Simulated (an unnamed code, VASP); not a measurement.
# One calculation of CdF2, two programs

The input POSCAR:

```
CdF2
1.0
    0.0000000000      2.6825809941      2.6825809941
    2.6825809941      0.0000000000      2.6825809941
    2.6825809941      2.6825809941      0.0000000000
Cd F
1 2
Direct
    0.0000000000      0.0000000000      0.0000000000
    0.2500000000      0.2500000000      0.2500000000
    0.7500000000      0.7500000000      0.7500000000
```

The input INCAR.step1:

```
PREC = Accurate ; ENCUT = 660
ISMEAR = 0 ; SIGMA = 0.01
LREAL = False ; LASPH = True
NELM = 120 ; NBANDS = 20
GGA = PE ; ALGO = Normal
EDIFF = 1E-5 ; LWAVE = True
LCHARG = False ; GGA_COMPAT = False
```

The input INCAR.step2:

```
PREC = Accurate ; ENCUT = 660
EDIFF = 1E-6 ; ISMEAR = 0
SIGMA = 0.01 ; LREAL = False
LASPH = True ; NELM = 120
ALGO = Normal ; ISIF = 2
LWAVE = False ; LCHARG = False
METAGGA = R2SCAN ; LMIXTAU = True
NBANDS = 20 ; ISTART = 1
GGA_COMPAT = False
```

KPOINTS

```
Automatic mesh
0
Gamma
  6 6 6
```

Input for the unnamed code:

```yaml
crystal:
  lattice:
    - [0.0, 2.6825809941, 2.6825809941]
    - [2.6825809941, 0.0, 2.6825809941]
    - [2.6825809941, 2.6825809941, 0.0]
  atoms:
    - { symbol: Cd, position: [0.0, 0.0, 0.0] }
    - { symbol: F, position: [0.25, 0.25, 0.25] }
    - { symbol: F, position: [0.75, 0.75, 0.75] }
kpoints:
  mp_grid: { grid: [6, 6, 6] }
hamiltonian:
  xc: r2scan
scf:
  occupations: { method: fixed }
  n_extra_bands: 4
  convergence: { dr2_threshold: 1.0e-12 }
  max_iter: 68
output:
  forces: true
  stress: true
  eigenvalues: true
```

Alike in both runs: task single point; functional r2SCAN; k mesh 6 × 6 × 6; no spin polarisation.

|  | VASP | unnamed code |
| --- | --- | --- |
| version | VASP 6.6.1 | unnamed code |
| potentials or method | VASP PAW PBE potentials, release 64 (Cd, F) | plane waves |
| plane-wave cutoff (eV) | 660 | 500 |
| occupations | gaussian, width 0.01 eV | fixed |
| valence electrons in the cell | 26 | 34 |

```tsv
	VASP	unnamed code	unnamed code less VASP
gap on the k mesh at the Fermi level (eV)	3.82	3.86	+0.041
pressure (GPa)	2.3	1.5	-0.80
```

VASP's potentials were made for PBE, not for r2SCAN. VASP's potentials hold 26 valence electrons a cell and the unnamed code's 34, so a difference there can come from the potentials and not from the codes.

Time and hardware:

|  | unnamed code | VASP |
| --- | --- | --- |
| wall time | 6.9 s | not given |
| run on | 4 threads | 1 core |
| processor | not recorded | Intel Xeon 8259CL |
| launch command | `dft run input.yaml --threads 4 --pin off --max-ram 3686MiB --backend cpu --events-out ev --progress --plain --runs-dir out` | `mpirun -np 1 vasp_std > vasp.out` |

Each time is that of a single run on a shared host, so it is rough. A time includes anything else that the run computed. The unnamed code was a development build. These times show the scale of the cost.
